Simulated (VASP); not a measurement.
Set up this calculation in VASP 6.6.1, as the native input.

```yaml
Task: single point
Functional: PBEsol
Potentials_or_basis: VASP PAW PBE potentials, release 64 (Cr_pv)
Cutoff: 500 eV
k_mesh: 12 × 12 × 12
Occupations: fermi-dirac, width 0.1 eV
Spin: no spin polarisation
Dipole_correction: no
Further_INCAR_settings: ALGO = Normal; EDIFF = 1e-06; NBANDS = 19
```

The structure of Cr lies in POSCAR:

```
Cr
1.0
    0.0000000000      2.5065700399      2.5065700399
    2.5065700399      0.0000000000      2.5065700399
    2.5065700399      2.5065700399      0.0000000000
Cr
2
Direct
    0.1250000000      0.1250000000      0.1250000000
    0.8750000000      0.8750000000      0.8750000000
```

This isn't the form of Cr at room conditions, which is bcc.

These files were run (other wordings do the same):

INCAR

```
SYSTEM = Cr
PREC     = Accurate       ! precision mode
ENCUT    = 500            ! plane-wave cutoff, eV
EDIFF    = 1E-6           ! SCF threshold, eV
ISMEAR   = -1             ! smearing method
SIGMA    = 0.1            ! smearing width, eV
LREAL    = .FALSE.        ! projectors in reciprocal space
LASPH    = .TRUE.         ! aspherical terms in the spheres
NELM     = 120            ! most SCF steps
ALGO     = Normal         ! electronic algorithm
ISIF     = 2              ! what is computed and relaxed
LWAVE    = .FALSE.        ! write WAVECAR
LCHARG   = .FALSE.        ! write CHGCAR
GGA      = PS             ! functional
NBANDS   = 19             ! bands
GGA_COMPAT= .FALSE.
```

KPOINTS

```
regular mesh
0
G
  12 12 12
  0 0 0
```

Potentials or basis: VASP PAW PBE potentials, release 64 (Cr_pv).

The run is started by

```console
$ cat potpaw_PBE.64/Cr_pv/POTCAR > POTCAR
$ mpirun -np 1 vasp_std > vasp.out
```

It gave:

```
Pressure               : 0.2 GPa
Band gap on the k mesh : zero (bands 12 and 13 overlap by 0.55 eV)
```

Caveat: the PAW data sets were made with another functional, which shifts forces and pressure a little; the run has no spin polarisation.

It took 41 s on 1 thread of Intel Xeon 8259CL, on a shared host, peak memory 0.17 GiB.
